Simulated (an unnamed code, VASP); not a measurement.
## CaMg3 in VASP and in the unnamed code

File INCAR:

```
  PREC = Accurate
  ENCUT = 600
  EDIFF = 1E-6
  ISMEAR = 0
  SIGMA = 0.1
  LREAL = False
  LASPH = True
  NELM = 100
  ALGO = Fast
  ISIF = 3
  LWAVE = False
  LCHARG = False
  IBRION = 2
  NSW = 70
  EDIFFG = -0.005
```

File KPOINTS:

```
regular mesh
0
Gamma
  12 12 12
```

Contents of POSCAR:

```
CaMg3
1.0
   -2.6461994948      2.6461994948      3.7344137868
    2.6461994948     -2.6461994948      3.7344137868
    2.6461994948      2.6461994948     -3.7344137868
Ca Mg
1 3
Direct
    0.0000000000      0.0000000000      0.0000000000
    0.5000000000      0.5000000000      0.0000000000
    0.2500000000      0.7500000000      0.5000000000
    0.7500000000      0.2500000000      0.5000000000
```

Input for the unnamed code:

```yaml
crystal:
  lattice:
    - [-2.6461994948, 2.6461994948, 3.7344137868]
    - [2.6461994948, -2.6461994948, 3.7344137868]
    - [2.6461994948, 2.6461994948, -3.7344137868]
  atoms:
    - { symbol: Ca, position: [0.0, 0.0, 0.0] }
    - { symbol: Mg, position: [0.5, 0.5, 0.0] }
    - { symbol: Mg, position: [0.25, 0.75, 0.5] }
    - { symbol: Mg, position: [0.75, 0.25, 0.5] }
basis:
  ecutwfc: 420
kpoints:
  mp_grid: { grid: [12, 12, 12] }
hamiltonian:
  xc: lda
scf:
  occupations: { method: gaussian, width: 0.1 }
output:
  forces: true
  stress: true
  eigenvalues: true
relax:
  adjacent_minimum: "off"
  f_tol: 0.005
  max_steps: 50
  cell: { stress_tol: 0.05 }
```

Alike in both runs: task relaxation of cell and atoms; functional LDA; k mesh 12 × 12 × 12; occupations gaussian, width 0.1 eV; no spin polarisation.

|  | VASP | unnamed code |
| --- | --- | --- |
| version | VASP 6.6.1 | unnamed code |
| potentials or method | VASP PAW LDA potentials, release 64 (Ca_sv, Mg) | scalar-relativistic, plane waves, PAW |
| plane-wave cutoff (eV) | 600 | 420 |
| valence electrons in the cell | 16 | 40 |

|  | VASP | unnamed code | unnamed code less VASP |
| --- | --- | --- | --- |
| gap on the k mesh at the Fermi level, each at its own relaxed structure (eV) | none | none | - |
| relaxed volume (Å³/atom) | 24.06 | 24.26 | +0.199 |
| relaxed length of the cell vector where the two differ most in proportion (Å) | 5.142 | 5.157 | +0.0150 |

LDA's correlation is that of Perdew and Zunger in VASP and of Perdew and Wang (1992) in the unnamed code. A gap of «none» marks a metal or a gap that the smearing closes. VASP's potentials hold 16 valence electrons a cell and the unnamed code's 40, so a difference there can come from the potentials and not from the codes.
